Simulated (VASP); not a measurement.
# BPt in VASP: settings compared

Aim: see how the results for BPt move with the level of theory and the settings. Levels: PBE, HSE06. Tasks: single point.

Everything below comes from runs of VASP 6.6.1. Logs are shortened: lines on timing, memory, paths and dates and some standing lists are left out, and cuts for length are marked.

## 1. The cell of the first run

It takes space group I4/mmm (No. 139, tetragonal). Conventional cell: a = 3.179 Å, b = 3.179 Å, c = 4.442 Å, α = 90.00°, β = 90.00°, γ = 90.00°. B (site symmetry 4/mmm) has 6 Pt at 2.22 to 2.25 Å within 2.9 Å. Pt (site symmetry 4/mmm) has 6 B at 2.22 to 2.25 Å within 2.9 Å.

## 2. Single point, PBE (11.22 Å³/atom)

File INCAR:

```
SYSTEM = BPt
PREC = Accurate ; ENCUT = 500
EDIFF = 1E-6 ; ISMEAR = -1
SIGMA = 0.05 ; LREAL = .False.
LASPH = .True. ; NELM = 120
ALGO = Normal ; ISIF = 2
LWAVE = .False. ; LCHARG = .False.
GGA = PE ; NBANDS = 14
GGA_COMPAT = .False.
```

File KPOINTS:

```
regular mesh
0
Gamma
  12 12 12
  0 0 0
```

File POSCAR:

```
BPt
1.0
   -1.5895422919      1.5895422919      2.2211954042
    1.5895422919     -1.5895422919      2.2211954042
    1.5895422919      1.5895422919     -2.2211954042
B Pt
1 1
Direct
    0.5000000000      0.5000000000      0.0000000000
    0.0000000000      0.0000000000      0.0000000000
```

Potentials or basis: VASP PAW PBE potentials, release 64 (B, Pt).

The run is started by

```sh
> cat potpaw_PBE.64/B/POTCAR potpaw_PBE.64/Pt/POTCAR > POTCAR
> mpirun -np 1 vasp_std > vasp.out
```

OUTCAR:

```text
SYSTEM = BPt
   PREC = Accurate
   ENCUT = 500
   EDIFF = 1E-6
   ISMEAR = -1
   LREAL = .False.
   LASPH = .True.
   NELM = 120
   ISIF = 2
   GGA = PE

 ion  position               nearest neighbor table
   1  0.500  0.500  0.000-   2 2.22   2 2.22   2 2.25   2 2.25   2 2.25   2 2.25
   2  0.000  0.000  0.000-   1 2.22   1 2.22   1 2.25   1 2.25   1 2.25   1 2.25

  LATTYP: Found a body centered tetragonal cell.
 ALAT       =     3.1790845838
 C/A-ratio  =     1.3973805010

  Lattice vectors:

 A1 = (  -1.5895422919,   1.5895422919,   2.2211954042)
 A2 = (   1.5895422919,  -1.5895422919,   2.2211954042)
 A3 = (   1.5895422919,   1.5895422919,  -2.2211954042)

Analysis of symmetry for initial positions (statically):
=====================================================================
 Subroutine PRICEL returns:
 Original cell was already a primitive cell.

 Routine SETGRP: Setting up the symmetry group for a
 body centered tetragonal supercell.

 Subroutine GETGRP returns: Found 16 space group operations
 (whereof 16 operations were pure point group operations)
 out of a pool of 16 trial point group operations.

The static configuration has the point symmetry D_4h.

Analysis of symmetry for dynamics (positions and initial velocities):
=====================================================================
 Subroutine PRICEL returns:
 Original cell was already a primitive cell.

 Routine SETGRP: Setting up the symmetry group for a
 body centered tetragonal supercell.

 Subroutine GETGRP returns: Found 16 space group operations
 (whereof 16 operations were pure point group operations)
 out of a pool of 16 trial point group operations.

The dynamic configuration has the point symmetry D_4h.

 Subroutine INISYM returns: Found 16 space group operations
 (whereof 16 operations are pure point group operations),
 and found     1 'primitive' translations

----------------------------------------------------------------------------------------

                                     Primitive cell

  volume of cell :      22.4487

  direct lattice vectors                    reciprocal lattice vectors
    -1.589542292  1.589542292  2.221195404     0.000000000  0.314555959  0.225104013
     1.589542292 -1.589542292  2.221195404     0.314555959  0.000000000  0.225104013
     1.589542292  1.589542292 -2.221195404     0.314555959  0.314555959  0.000000000

  length of vectors
     3.160221261  3.160221261  3.160221261     0.386803914  0.386803914  0.444849303

  position of ions in fractional coordinates (direct lattice)
     0.500000000  0.500000000  0.000000000
     0.000000000  0.000000000  0.000000000

  ion indices of the primitive-cell ions
   primitive index   ion index
                 1           1
                 2           2

----------------------------------------------------------------------------------------

 KPOINTS: regular mesh

Automatic generation of k-mesh.
 Grid dimensions read from file:
 generate k-points for:   12   12   12

 Generating k-lattice:

  Cartesian coordinates                     Fractional coordinates (reciprocal lattice)
     0.000000000  0.026212997  0.018758668     0.083333333 -0.000000000  0.000000000
     0.026212997  0.000000000  0.018758668    -0.000000000  0.083333333  0.000000000
     0.026212997  0.026212997  0.000000000     0.000000000  0.000000000  0.083333333

  Length of vectors
     0.032233660  0.032233660  0.037070775

  Shift w.r.t. Gamma in fractional coordinates (k-lattice)
     0.000000000  0.000000000  0.000000000

 Subroutine IBZKPT returns following result:
 ===========================================

 Found    163 irreducible k-points:

 Following reciprocal coordinates:
            Coordinates               Weight
  0.000000  0.000000  0.000000      1.000000
  0.083333  0.000000 -0.000000      8.000000
  0.166667  0.000000  0.000000      8.000000
  0.250000  0.000000 -0.000000      8.000000
  0.333333  0.000000 -0.000000      8.000000
  0.416667  0.000000 -0.000000      8.000000
[... 16 lines left out ...]
  0.500000  0.166667 -0.000000     16.000000
 -0.416667  0.166667  0.000000     16.000000
 [... further k-points ...]
   k-points           NKPTS =    163   k-points in BZ     NKDIM =    163   number of bands    NBANDS=     14
   number of dos      NEDOS =    301   number of ions     NIONS =      2
   total plane-waves  NPLWV =  13824
   dimension x,y,z NGX =    24 NGY =   24 NGZ =   24
   dimension x,y,z NGXF=    48 NGYF=   48 NGZF=   48
   ions per type =               1   1
   NGX,Y,Z   is equivalent  to a cutoff of  12.63, 12.63, 12.63 a.u.
   NGXF,Y,Z  is equivalent  to a cutoff of  25.25, 25.25, 25.25 a.u.
 SYSTEM =  BPt
   PREC   = accura    normal or accurate (medium, high low for compatibility)
   ISTART =      0    job   : 0-new  1-cont  2-samecut
   ICHARG =      2    charge: 1-file 2-atom 10-const
   ISPIN  =      1    spin polarized calculation?
   LNONCOLLINEAR =      F non collinear calculations
   LSORBIT =      F    spin-orbit coupling
   LASPH  =      T    aspherical Exc in radial PAW
   ENCUT  =  500.0 eV  36.75 Ry    6.06 a.u.   5.76  5.76  5.76*2*pi/ulx,y,z
   NELM   =    120;   NELMIN=  2; NELMDL= -5     # of ELM steps
   EDIFF  = 0.1E-05   stopping-criterion for ELM
   LREAL  =      F    real-space projection
   EDIFFG = 0.1E-04   stopping-criterion for IOM
   NSW    =      0    number of steps for IOM
   IBRION =     -1    ionic relax: 0-MD 1-quasi-New 2-CG
   NFREE  =      0    steps in history (QN), initial steepest desc. (CG)
   ISIF   =      2    stress and relaxation
   ISYM   =      2    0-nonsym 1-usesym 2-fastsym
   POTIM  = 0.5000    time-step for ionic-motion
   TEBEG  =    0.0;   TEEND  =   0.0 temperature during run
   PSTRESS=    0.0 pullay stress
   NELECT =      13.0000    total number of electrons
   NUPDOWN=      -1.0000    fix difference up-down
   EMIN   =  10.00;   EMAX   =-10.00  energy-range for DOS
   EFERMI =   0.00;   METHOD = LEGACY
   ISMEAR =    -1;   SIGMA  =   0.05  broadening in eV -4-tet -1-fermi 0-gaus
   EFERMI_NEDOS =   21; number of points for ismear=-14 and -15
   IALGO  =     38    algorithm
   IMIX   =      4    mixing-type and parameters
     AMIX     =   0.40;   BMIX     =  1.00
     AMIX_MAG =   1.60;   BMIX_MAG =  1.00
  volume/ion in A,a.u.               =      11.22        75.75
  Fermi-wavevector in a.u.,A,eV,Ry     =   1.364559  2.578643 25.334336  1.862021
  Thomas-Fermi vector in A             =   2.490864
   LORBIT       =      0    0 simple, 1 ext, 2 COOP (PROOUT), +10 PAW based schemes
   GGA     = PE    functional components
   LHFCALC =     F    Hartree Fock is set to
   AEXX    =    0.0000 exact exchange contribution
   IVDW    =     0    specifies the selected vdW correction
   LEPSILON=     F    determine dielectric tensor
   LRPA    =     F    only Hartree local field effects (RPA)
 non-spin polarized calculation
  energy-cutoff  :      500.00
  volume of cell :       22.45
 maximum number of plane-waves:       588
   NGX = 11   NGY = 11   NGZ = 11

 number of electron      13.0000001 magnetization

 Free energy of the ion-electron system (eV)
  ---------------------------------------------------
  ext. energy  EPLUGINS =         0.00000000
  ---------------------------------------------------
  free energy    TOTEN  =       -12.18207927 eV

  energy without entropy =      -12.17438760  energy(sigma->0) =      -12.17823343

 E-fermi :  10.3812     XC(G=0): -12.9404

 val. band max:       10.3758109787   @ k =  -0.1667  -0.4167   0.1667
 cond. band min:      10.3818687892   @ k =   0.3333   0.0833  -0.0000
 fundamental gap:      0.0060578104
 Fermi energy:        10.3812034448

 k-point     1 :       0.0000    0.0000    0.0000
  band No.  band energies     occupation
      1      -2.6323      2.00000
      2       5.8721      2.00000
      3       5.8721      2.00000
      4       5.9845      2.00000
      5       6.5543      2.00000
      6       6.5968      2.00000
      7      12.4685      0.00000
      8      12.4804      0.00000
      9      12.4804      0.00000
     10      22.0760      0.00000
     11      22.0962      0.00000
     12      29.7670      0.00000
     13      29.9237      0.00000
     14      29.9237      0.00000

 k-point     2 :       0.0833    0.0000   -0.0000
  band No.  band energies     occupation
      1      -2.4592      2.00000
      2       5.7552      2.00000
      3       5.8948      2.00000
      4       5.9811      2.00000
      5       6.3981      2.00000
      6       6.4260      2.00000
      7      12.2971      0.00000
      8      12.8784      0.00000
      9      12.8842      0.00000
     10      22.2133      0.00000
     11      22.3355      0.00000
     12      28.3712      0.00000
     13      29.0976      0.00000
     14      29.1414      0.00000

 k-point     3 :       0.1667    0.0000    0.0000
  band No.  band energies     occupation
      1      -1.9529      2.00000
      2       5.3714      2.00000
      3       5.5811      2.00000
      4       5.6289      2.00000
      5       6.4664      2.00000
      6       6.4937      2.00000
      7      11.8243      0.00000
      8      13.8826      0.00000
      9      13.9188      0.00000
     10      22.0443      0.00000
     11      23.0323      0.00000
     12      26.8710      0.00000
     13      27.2405      0.00000
     14      27.4310      0.00000

 k-point     4 :       0.2500    0.0000   -0.0000
  band No.  band energies     occupation
      1      -1.1551      2.00000
      2       4.8148      2.00000
      3       5.0168      2.00000
      4       5.0403      2.00000
      5       6.8844      2.00000
      6       6.8975      2.00000
      7      11.1853      0.00000
      8      15.1702      0.00000
      9      15.2440      0.00000
     10      20.7675      0.00000
     11      24.0093      0.00000
     12      25.1704      0.00000
     13      25.3952      0.00000
     14      27.0835      0.00000

 k-point     5 :       0.3333    0.0000   -0.0000
  band No.  band energies     occupation
      1      -0.1462      2.00000
      2       4.1534      2.00000
      3       4.5285      2.00000
      4       4.5384      2.00000
      5       7.3723      2.00000
      6       7.3831      2.00000
      7      10.5071      0.14918
      8      16.4781      0.00000
      9      16.5955      0.00000
     10      19.2013      0.00000
     11      23.3024      0.00000
[... 276 lines left out ...]
 k-point    22 :       0.4167    0.1667   -0.0000
  band No.  band energies     occupation
      1       2.0272      2.00000
      2       2.3472      2.00000
      3       4.4087      2.00000
      4       4.5581      2.00000
      5       7.8235      2.00000
      6       8.2970      2.00000
      7       9.6541      2.00000
      8      15.1564      0.00000
      9      16.8051      0.00000
     10      19.1363      0.00000
     11      21.8891      0.00000
     12      23.6614      0.00000
     13      24.7199      0.00000
     14      30.9856      0.00000

 k-point    23 :       0.5000    0.1667   -0.0000
  band No.  band energies     occupation
      1       1.4757      2.00000
      2       2.8117      2.00000
      3       4.5472      2.00000
      4       4.6269      2.00000
      5       7.9824      2.00000
      6       8.0328      2.00000
      7       9.6318      2.00000
      8      15.6330      0.00000
      9      16.0406      0.00000
     10      19.6101      0.00000
     11      21.1896      0.00000
     12      23.9565      0.00000
     13      24.8893      0.00000
     14      31.7313      0.00000

 k-point    24 :      -0.4167    0.1667    0.0000
  band No.  band energies     occupation
      1       0.5272      2.00000
      2       3.4044      2.00000
      3       4.6026      2.00000
      4       5.0139      2.00000
      5       7.4504      2.00000
      6       7.9143      2.00000
      7      10.3477      1.32332
      8      14.5395      0.00000
      9      16.6471      0.00000
     10      20.4891      0.00000
     11      20.6402      0.00000
     12      24.4507      0.00000
     13      24.8863      0.00000
     14      30.3418      0.00000

 [... further k-points ...]

------------------------ aborting loop because EDIFF is reached ----------------------------------------

  FORCE on cell =-STRESS in cart. coord.  units (eV):
  Direction    XX          YY          ZZ          XY          YZ          ZX
  --------------------------------------------------------------------------------------
  -------------------------------------------------------------------------------------
  Total        1.2008143      1.2008143      1.6797928      0.0000000     -0.0000000      0.0000000
  in kB       85.7028962     85.7028962    119.8879029      0.0000000     -0.0000000      0.0000000
  external PRESSURE =      97.0978984 kB  Pullay stress =       0.0000000 kB

 VOLUME and BASIS-vectors are now :
 -----------------------------------------------------------------------------
  energy-cutoff  :      500.00
  volume of cell :       22.45
      direct lattice vectors                 reciprocal lattice vectors
    -1.589542292  1.589542292  2.221195404     0.000000000  0.314555959  0.225104013
     1.589542292 -1.589542292  2.221195404     0.314555959  0.000000000  0.225104013
     1.589542292  1.589542292 -2.221195404     0.314555959  0.314555959  0.000000000

 POSITION                                       TOTAL-FORCE (eV/Angst)
 -----------------------------------------------------------------------------------
      0.00000      0.00000      2.22120         0.000000     -0.000000      0.000000
      0.00000      0.00000      0.00000        -0.000000      0.000000     -0.000000
 -----------------------------------------------------------------------------------
    total drift:                               -0.000000      0.000000     -0.000000

  FREE ENERGIE OF THE ION-ELECTRON SYSTEM (eV)
  ---------------------------------------------------
  free  energy   TOTEN  =       -12.1820792709 eV

  energy  without entropy=      -12.1743875953  energy(sigma->0) =      -12.17823343
```

Wall time 29 s (1 thread of Intel Xeon 8481C, shared host); peak memory 0.18 GiB.

Results:

```
Free energy            : -12.1821 eV
Pressure               : 9.7 GPa
Band gap on the k mesh : zero (an odd number of electrons rules out a gap without spin polarisation)
```

Caveat: the cell stands under pressure; spin-orbit coupling is left out, which moves the levels of the heavy elements; an odd number of electrons without spin polarisation forces a metal; a magnetic or distorted state may lie lower.

## 3. Single point, PBE

This run uses another cell than the first one, of 11.69 Å³/atom.

File INCAR:

```
SYSTEM = BPt
PREC     = Accurate       ! precision mode
ENCUT    = 500            ! plane-wave cutoff, eV
EDIFF    = 1E-6           ! SCF threshold, eV
ISMEAR   = -1             ! smearing method
SIGMA    = 0.05           ! smearing width, eV
LREAL    = .False.        ! projectors in reciprocal space
LASPH    = .True.         ! aspherical terms in the spheres
NELM     = 120            ! most SCF steps
ALGO     = Normal         ! electronic algorithm
ISIF     = 2              ! what is computed and relaxed
LWAVE    = .False.        ! write WAVECAR
LCHARG   = .False.        ! write CHGCAR
GGA      = PE             ! functional
NBANDS   = 14             ! bands
GGA_COMPAT= .False.
```

File KPOINTS:

```
Automatic mesh
0
Gamma
  12 12 12
  0 0 0
```

File POSCAR:

```
BPt
1.0
   -1.6113195500      1.6113195500      2.2516265200
    1.6113195500     -1.6113195500      2.2516265200
    1.6113195500      1.6113195500     -2.2516265200
B Pt
1 1
Direct
    0.5000000000      0.5000000000      0.0000000000
    0.0000000000      0.0000000000      0.0000000000
```

Potentials or basis: VASP PAW PBE potentials, release 64 (B, Pt).

The run is started by

```sh
> cat potpaw_PBE.64/B/POTCAR potpaw_PBE.64/Pt/POTCAR > POTCAR
> mpirun -np 1 vasp_std > vasp.out
```

OUTCAR:

```text
SYSTEM = BPt
   PREC = Accurate
   ENCUT = 500
   EDIFF = 1E-6
   ISMEAR = -1
   LREAL = .False.
   LASPH = .True.
   NELM = 120
   ISIF = 2
   GGA = PE

 ion  position               nearest neighbor table
   1  0.500  0.500  0.000-   2 2.25   2 2.25   2 2.28   2 2.28   2 2.28   2 2.28
   2  0.000  0.000  0.000-   1 2.25   1 2.25   1 2.28   1 2.28   1 2.28   1 2.28

  LATTYP: Found a body centered tetragonal cell.
 ALAT       =     3.2226391000
 C/A-ratio  =     1.3973805010

[... 595 lines left out ...]

------------------------ aborting loop because EDIFF is reached ----------------------------------------

  FORCE on cell =-STRESS in cart. coord.  units (eV):
  Direction    XX          YY          ZZ          XY          YZ          ZX
  --------------------------------------------------------------------------------------
  -------------------------------------------------------------------------------------
  Total       -0.2516516     -0.2516516      0.1108846      0.0000000      0.0000000      0.0000000
  in kB      -17.2421182    -17.2421182      7.5973478      0.0000000      0.0000000      0.0000000
  external PRESSURE =      -8.9622962 kB  Pullay stress =       0.0000000 kB

 VOLUME and BASIS-vectors are now :
 -----------------------------------------------------------------------------
  energy-cutoff  :      500.00
  volume of cell :       23.38
      direct lattice vectors                 reciprocal lattice vectors
    -1.611319550  1.611319550  2.251626520     0.000000000  0.310304682  0.222061694
     1.611319550 -1.611319550  2.251626520     0.310304682  0.000000000  0.222061694
     1.611319550  1.611319550 -2.251626520     0.310304682  0.310304682  0.000000000

 POSITION                                       TOTAL-FORCE (eV/Angst)
 -----------------------------------------------------------------------------------
      0.00000      0.00000      2.25163         0.000000      0.000000      0.000000
      0.00000      0.00000      0.00000        -0.000000     -0.000000     -0.000000
 -----------------------------------------------------------------------------------
    total drift:                               -0.000000      0.000000     -0.000000

  FREE ENERGIE OF THE ION-ELECTRON SYSTEM (eV)
  ---------------------------------------------------
  free  energy   TOTEN  =       -12.2071612681 eV

  energy  without entropy=      -12.1995829606  energy(sigma->0) =      -12.20337211
```

OSZICAR:

```text
N       E                     dE             d eps       ncg     rms          rms(c)
DAV:   1     0.457131254069E+02    0.45713E+02   -0.59027E+03  4684   0.789E+02
DAV:   2    -0.122551579660E+02   -0.57968E+02   -0.53911E+02  5812   0.180E+02
DAV:   3    -0.133710529085E+02   -0.11159E+01   -0.11089E+01  5350   0.234E+01
DAV:   4    -0.133755921554E+02   -0.45392E-02   -0.45390E-02  5596   0.172E+00
DAV:   5    -0.133756337121E+02   -0.41557E-04   -0.41556E-04  5548   0.164E-01    0.162E+01
DAV:   6    -0.123114204192E+02    0.10642E+01   -0.72109E+00  4618   0.178E+01    0.642E+00
DAV:   7    -0.122195575279E+02    0.91863E-01   -0.43114E-01  4696   0.502E+00    0.420E+00
DAV:   8    -0.122078581763E+02    0.11699E-01   -0.85482E-03  5176   0.765E-01    0.490E-01
DAV:   9    -0.122071491785E+02    0.70900E-03   -0.23899E-03  5362   0.333E-01    0.721E-02
DAV:  10    -0.122071634151E+02   -0.14237E-04   -0.15986E-04  5338   0.797E-02    0.191E-02
DAV:  11    -0.122071621775E+02    0.12376E-05   -0.22555E-06  5076   0.112E-02    0.949E-03
DAV:  12    -0.122071612681E+02    0.90945E-06   -0.91070E-07  2882   0.600E-03
   1 F= -.12207161E+02 E0= -.12203372E+02  d E =-.757831E-02
```

Wall time 27 s (1 thread of Intel Xeon (Emerald Rapids), shared host); peak memory 0.18 GiB.

What came out:

```yaml
Free_energy: -12.2072 eV
Pressure: -0.9 GPa
Band_gap_on_the_k_mesh: zero (an odd number of electrons rules out a gap without spin polarisation)
```

Caveat: spin-orbit coupling is left out, which moves the levels of the heavy elements; an odd number of electrons without spin polarisation forces a metal; a magnetic or distorted state may lie lower.

[end of part 1 of 2]

The gap in the log of VASP goes by the Fermi energy; the results here count the filled bands.